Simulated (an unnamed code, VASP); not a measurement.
## One calculation of Pb, two programs

```xyz
4
Lattice="-3.8128 3.8128 2.2041 3.8128 -3.8128 2.2041 3.8128 3.8128 -2.2041" Properties=species:S:1:pos:R:3 pbc="T T T"
Pb    1.3635    1.3635    0.0000
Pb    2.4493    2.4493    2.2041
Pb    2.4493   -2.4493    2.2041
Pb   -2.4493    2.4493    2.2041
```

Alike in both runs: task single point; functional PBE; k mesh 12 × 12 × 12; occupations gaussian, width 0.1 eV; no spin polarisation.

```csv
,VASP,unnamed code
version,VASP 6.6.1,unnamed code
potentials or method,"VASP PAW PBE potentials, release 64 (Pb_d)","scalar-relativistic, plane waves, PAW"
plane-wave cutoff (eV),520,420
valence electrons in the cell,56,56
```

The unnamed code gave:

```
gap on the k mesh at the Fermi level (eV)                     : none
pressure (GPa)                                                : 21.4
traceless stress, the component that is largest in VASP (GPa) : 1.30
rms of the force components (eV/Å)                            : 0.167
```

Question: Estimate VASP's values.

Answer: gap on the k mesh at the Fermi level (eV): none; pressure (GPa): 21.3; traceless stress, the component that is largest in VASP (GPa): 1.30; rms of the force components (eV/Å): 0.168.

Atom by atom the forces differ by 0.000 eV/Å (rms over components). A gap of «none» marks a metal or a gap that the smearing closes.

Neither program's run includes spin-orbit coupling.
